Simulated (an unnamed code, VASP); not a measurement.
**Two plane-wave programs on GaSb3**

```
Ga Sb
1.0
     0.00000    3.68665    3.58933
     3.68665    0.00000    3.58933
     3.68665    3.68665    0.00000
Ga Sb
1 3
Direct
  0.00000 0.00000 0.00000
  0.25000 0.25000 0.25000
  0.75000 0.75000 0.75000
  0.50000 0.50000 0.50000
```

Alike in both runs: task single point; functional LDA; k mesh 10 × 10 × 10; occupations gaussian, width 0.15 eV; no spin polarisation.

|  | VASP | unnamed code |
| --- | --- | --- |
| version | VASP 6.6.1 | unnamed code |
| potentials or method | VASP PAW LDA potentials, release 64 (Ga_d, Sb), cutoff 520 eV | scalar-relativistic, plane waves, PAW |
| valence electrons in the cell | 28 | 58 |

The unnamed code gave:

```
gap on the k mesh at the Fermi level (eV)                     : none
pressure (GPa)                                                : -1.6
traceless stress, the component that is largest in VASP (GPa) : 0.55
```

Task: What did VASP give for the same quantities?

Result: gap on the k mesh at the Fermi level (eV): none; pressure (GPa): -1.5; traceless stress, the component that is largest in VASP (GPa): 0.56.

LDA's correlation is that of Perdew and Zunger in VASP and of Perdew and Wang (1992) in the unnamed code. A gap of «none» marks a metal or a gap that the smearing closes. VASP's potentials hold 28 valence electrons a cell and the unnamed code's 58, so a difference there can come from the potentials and not from the codes.

Neither program's run includes spin-orbit coupling.

Run times:

|  | VASP | unnamed code |
| --- | --- | --- |
| wall time | not given | 18 s |
| run on | 1 core | 2 threads |
| processor | AMD EPYC 9R45 (Zen 5) | Arm Neoverse N1 |
| launch command | `mpirun -np 1 vasp_std > vasp.out` | `dft run input.yaml --threads 2 --pin off --max-ram 4096MiB --backend cpu --events-out ev --progress --plain --runs-dir out` |

Each run was timed once on a shared host, so it is rough. A run may also have computed things that aren't shown. The unnamed code was a development build. These times show the scale of the cost.
